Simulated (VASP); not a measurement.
# MnB6 (P1) in VASP: further runs, part 2 of 2

VASP 6.6.1. Earlier steps stand in the parts before.

### Step 3. Relaxation of cell and atoms, PBE

This run uses another cell than the first one, of 7.12 Å³/atom.

INCAR

```
SYSTEM = MnB6
PREC = Accurate
ENCUT = 600
EDIFF = 1E-6
ISMEAR = 0
SIGMA = 0.2
LREAL = .False.
LASPH = .True.
NELM = 80
ALGO = Normal
ISIF = 3
LWAVE = .False.
LCHARG = .False.
GGA = PE
IBRION = 2
NSW = 80
EDIFFG = -0.025
```

KPOINTS

```
Automatic mesh
0
Gamma
  6 6 6
  0 0 0
```

POSCAR

```
MnB6
1.0
   -0.0796396780     -0.0466505994      3.5729693584
   -2.9694719944      2.3974234049      0.0055930838
   -2.9220652726     -2.3400472030      0.0692550687
Mn B
1 6
Direct
    0.9806812409      0.9906648037      0.0387623290
    0.7543619012      0.5746717175      0.9279571855
    0.2284211577      0.1149889435      0.4252656174
    0.2644109402      0.4442131732      0.0966180982
    0.7767873902      0.9127717164      0.5468543279
    0.5042079666      0.7726153667      0.1882668257
    0.4911294033      0.1900742790      0.7762756163
```

Potentials or basis: VASP PAW PBE potentials, release 64 (Mn_pv, B).

Launch:

```console
$ cat potpaw_PBE.64/Mn_pv/POTCAR potpaw_PBE.64/B/POTCAR > POTCAR
$ mpirun -np 1 vasp_std > vasp.out
```

OUTCAR:

```text
SYSTEM = MnB6
   PREC = Accurate
   ENCUT = 600
   EDIFF = 1E-6
   ISMEAR = 0
   LREAL = .False.
   LASPH = .True.
   NELM = 80
   ISIF = 3
   GGA = PE
   IBRION = 2
   NSW = 80
   EDIFFG = -0.025

 ion  position               nearest neighbor table
   1  0.981  0.991  0.039-   3 1.88   6 1.91   2 1.92   5 1.97   4 2.07   6 2.09   5 2.09   7 2.10
                             7 2.10   4 2.28   2 2.32   3 2.38
   2  0.754  0.575  0.928-   6 1.60   5 1.71   4 1.87   1 1.92   7 1.95   4 1.98   1 2.32
   3  0.228  0.115  0.425-   4 1.56   7 1.72   5 1.79   1 1.88   6 1.96   5 2.13   1 2.38
   4  0.264  0.444  0.097-   3 1.56   6 1.63   7 1.85   2 1.87   2 1.98   1 2.07   1 2.28
   5  0.777  0.913  0.547-   2 1.71   7 1.79   3 1.79   6 1.86   1 1.97   1 2.09   3 2.13
   6  0.504  0.773  0.188-   2 1.60   4 1.63   5 1.86   1 1.91   3 1.96   7 1.97   1 2.09
   7  0.491  0.190  0.776-   3 1.72   5 1.79   4 1.85   2 1.95   6 1.97   1 2.10   1 2.10

  LATTYP: Found a triclinic cell.
 ALAT       =     3.8164688117
 B/A-ratio  =     1.8334381684
 C/A-ratio  =     1.2414972407
 COS(alpha) =     0.0030662652
 COS(beta)  =     0.6358554383
 COS(gamma) =     0.6656984426

  Lattice vectors:

 A1 = (  -2.9694719944,   2.3974234049,   0.0055930838)
 A2 = (  -5.9711769450,   0.0107256025,   3.6478175109)
 A3 = (  -0.0474067218,   4.7374706079,  -0.0636619849)

[... 301 lines left out ...]
  FREE ENERGIE OF THE ION-ELECTRON SYSTEM (eV)
  ---------------------------------------------------
  free  energy   TOTEN  =       -49.4244764110 eV

  energy  without entropy=      -49.3886168214  energy(sigma->0) =      -49.40654662

[... ionic steps 4 to 12 ...]

--------------------------------------- Ionic step       13  -------------------------------------------

 number of electron      31.0000016 magnetization

------------------------ aborting loop because EDIFF is reached ----------------------------------------
[... 77 lines left out ...]
--------------------------------------- Ionic step       15  -------------------------------------------

 number of electron      31.0000015 magnetization

 Free energy of the ion-electron system (eV)
  ---------------------------------------------------
  ext. energy  EPLUGINS =         0.00000000
  ---------------------------------------------------
  free energy    TOTEN  =       -49.67740303 eV

  energy without entropy =      -49.64423960  energy(sigma->0) =      -49.66082131

 E-fermi :   7.7412     XC(G=0): -12.3319

 val. band max:        7.7167427628   @ k =   0.3333   0.1667   0.3333
 cond. band min:       7.7591132334   @ k =   0.5000   0.3333   0.3333
 fundamental gap:      0.0423704706
 Fermi energy:         7.7412076577

 k-point     1 :       0.0000    0.0000    0.0000
  band No.  band energies     occupation
      1     -40.6886      2.00000
      2     -40.5321      2.00000
      3     -40.3001      2.00000
      4      -7.4625      2.00000
      5      -1.5734      2.00000
      6       0.2396      2.00000
[... 505 lines left out ...]
      6      -1.3206      2.00000
[... 11 lines left out ...]
     18       9.5781      0.00000
     19      10.4519      0.00000

 [... further k-points ...]
[... 5 lines left out ...]
  --------------------------------------------------------------------------------------
  -------------------------------------------------------------------------------------
  Total        0.0710790      0.0069022      0.0247787      0.0120276      0.0198851     -0.0100351
  in kB        2.1896709      0.2126315      0.7633373      0.3705251      0.6125824     -0.3091418
  external PRESSURE =       1.0552132 kB  Pullay stress =       0.0000000 kB
[... 22 lines left out ...]
  FREE ENERGIE OF THE ION-ELECTRON SYSTEM (eV)
  ---------------------------------------------------
  free  energy   TOTEN  =       -49.6774030262 eV

  energy  without entropy=      -49.6442396001  energy(sigma->0) =      -49.66082131

 reached required accuracy - stopping structural energy minimisation
```

CONTCAR:

```text
MnB6
   1.00000000000000
    -0.0344975726278079   -0.0006403394461682    3.6020103936309273
    -2.9546982721339954    2.4439441996643230   -0.0005568210899971
    -2.9543161371766842   -2.4430593640888270    0.0001076757940525
  Mn              B
     1     6
Direct
     0.9999827900659265    0.0000032339033440    0.0002314990303855
     0.7530735607669410    0.5377435190250879    0.9218284235126522
     0.2471602154101829    0.0778795363203703    0.4623968591841964
     0.2468143546513571    0.4622815741552770    0.0780958409622271
     0.7531424613958151    0.9222633412990227    0.5374017702029792
     0.4998868932649381    0.7863108903347638    0.2135991897021965
     0.4999397245448340    0.2135179049621415    0.7864464174053557

  0.00000000E+00  0.00000000E+00  0.00000000E+00
  0.00000000E+00  0.00000000E+00  0.00000000E+00
  0.00000000E+00  0.00000000E+00  0.00000000E+00
  0.00000000E+00  0.00000000E+00  0.00000000E+00
  0.00000000E+00  0.00000000E+00  0.00000000E+00
  0.00000000E+00  0.00000000E+00  0.00000000E+00
  0.00000000E+00  0.00000000E+00  0.00000000E+00
```

Run time: 8.8 min. Hardware: 1 thread of AMD EPYC 9R45 (Zen 5), shared host; peak memory 0.23 GiB.

Results:

- Free energy: -49.6774 eV
- Relaxed volume: 7.43 Å³/atom
- Relaxed cell: a = 3.602 Å, b = 3.834 Å, c = 3.834 Å, α = 79.18°, β = 89.57°, γ = 89.59°
- Space group after relaxing (to 0.1 Å): C2/m (No. 12)
- Energy gained by relaxing: 267.9 meV/atom
- Ionic steps: 15
- Pressure after relaxing: 0.1 GPa
- Largest force after relaxing: 0.019 eV/Å
- Band gap on the k mesh: zero (an odd number of electrons rules out a gap without spin polarisation)

Forces in eV/Å, atoms in the order of the input:
```
Mn   0.015  0.009 -0.006
B    0.002 -0.008 -0.002
B   -0.003  0.001 -0.008
B   -0.001  0.009  0.003
B   -0.003 -0.012 -0.003
B   -0.003 -0.014  0.007
B   -0.006  0.015  0.010
```

The path:
| step | energy change (eV) | largest force (eV/Å) | pressure (GPa) | volume (Å³) |
| --- | --- | --- | --- | --- |
| 1 | 0.0000 | 5.3691 | 24.91 | 49.83 |
| 2 | -0.9463 | 2.3267 | -20.65 | 58.16 |
| 3 | -1.6221 | 1.6020 | -9.67 | 54.21 |
| 4 | -1.6229 | 1.5985 | -9.31 | 54.12 |
| 5 | -1.8042 | 0.8876 | 3.77 | 51.64 |
| 6 | -1.8269 | 0.5544 | 0.11 | 52.22 |
| 7 | -1.8624 | 0.2636 | 0.22 | 52.07 |
| 8 | -1.8649 | 0.3093 | 0.27 | 52.02 |
| 9 | -1.8718 | 0.2003 | -0.12 | 52.06 |
| 10 | -1.8718 | 0.2038 | -0.11 | 52.06 |
| 11 | -1.8743 | 0.0605 | 0.00 | 52.04 |
| 12 | -1.8743 | 0.0606 | 0.03 | 52.04 |
| 13 | -1.8748 | 0.0396 | -0.08 | 52.05 |
| 14 | -1.8748 | 0.0374 | -0.13 | 52.05 |
| 15 | -1.8750 | 0.0192 | 0.11 | 52.01 |

Final structure:
```
CELL_PARAMETERS angstrom
-0.03450 -0.00064 3.60201
-2.95470 2.44394 -0.00056
-2.95432 -2.44306 0.00011
ATOMIC_POSITIONS crystal
Mn 0.99998 0.00000 0.00023
B 0.75307 0.53774 0.92183
B 0.24716 0.07788 0.46240
B 0.24681 0.46228 0.07810
B 0.75314 0.92226 0.53740
B 0.49989 0.78631 0.21360
B 0.49994 0.21352 0.78645
```

Levels at points of the mesh, in eV from the Fermi level:
| k point | band 14 | band 15 | band 16 | band 17 | band 18 | band 19 |
| --- | --- | --- | --- | --- | --- | --- |
| (0.00, 0.00, 0.00) | -3.38 | -1.40 | 0.66 | 2.77 | 3.11 | 3.69 |
| (0.50, 0.00, 0.00) | -2.67 | -1.21 | 0.42 | 1.13 | 1.76 | 2.52 |
| (0.00, 0.50, 0.00) | -2.42 | -2.26 | 0.08 | 1.94 | 2.61 | 3.64 |
| (0.50, 0.50, 0.00) | -2.07 | -1.43 | -0.51 | 0.56 | 1.89 | 2.87 |
| (0.00, 0.00, 0.50) | -2.42 | -2.27 | 0.09 | 1.94 | 2.61 | 3.64 |
| (0.50, 0.00, 0.50) | -2.07 | -1.43 | -0.51 | 0.56 | 1.89 | 2.86 |
| (0.00, 0.50, 0.50) | -2.62 | -0.70 | -0.20 | 0.93 | 3.55 | 3.66 |
| (0.50, 0.50, 0.50) | -1.42 | -0.86 | -0.72 | 0.83 | 3.38 | 3.39 |

Caveat: the run has no spin polarisation.
